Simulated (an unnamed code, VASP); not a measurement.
**TiO2 in VASP and in the unnamed code**

```
Ti O
1.0
     4.59129    0.00000    0.00000
     0.00000    4.59129    0.00000
     0.00000    0.00000    2.93868
Ti O
2 4
Direct
  0.00000 0.00000 0.00000
  0.50000 0.50000 0.50000
  0.30443 0.30443 0.00000
  0.69557 0.69557 0.00000
  0.80443 0.19557 0.50000
  0.19557 0.80443 0.50000
```

Alike in both runs: functional PBEsol; k mesh 6 × 6 × 10; occupations gaussian, width 0.02 eV; no spin polarisation.

The unnamed code relaxed the structure, and its values are those at the end. VASP's run is a single point on that final structure, the one shown.

|  | VASP | unnamed code |
| --- | --- | --- |
| version | VASP 6.6.1 | unnamed code |
| potentials or method | VASP PAW PBE potentials, release 64 (Ti_sv, O) | scalar-relativistic, plane waves, PAW |
| plane-wave cutoff (eV) | 520 | 420 |
| valence electrons in the cell | 48 | 48 |

```tsv
	VASP	unnamed code	unnamed code less VASP
gap on the k mesh at the Fermi level (eV)	1.84	1.87	+0.028
least direct gap on the mesh (eV)	1.84	1.87	+0.028
pressure (GPa)	0.7	0.0	-0.67
rms of the force components (eV/Å)	0.012	0.000	-0.0116
```

VASP's potentials were made for PBE, not for PBEsol.

How long it took:

|  | VASP | unnamed code |
| --- | --- | --- |
| wall time | not given | 42 s |
| run on | 1 core | 1 thread |
| processor | Intel Xeon Platinum 8488C (Sapphire Rapids) | Arm Neoverse V2 |
| launch command | `mpirun -np 1 vasp_std > vasp.out` | `dft run input.yaml --threads 1 --pin off --max-ram 2560MiB --backend cpu --events-out ev --progress --plain --runs-dir out` |

Each time is that of a single run on a host shared with other jobs, which can slow it. The unnamed code's time covers its whole relaxation, of 8 steps. The unnamed code was a development build. These times show the scale of the cost.
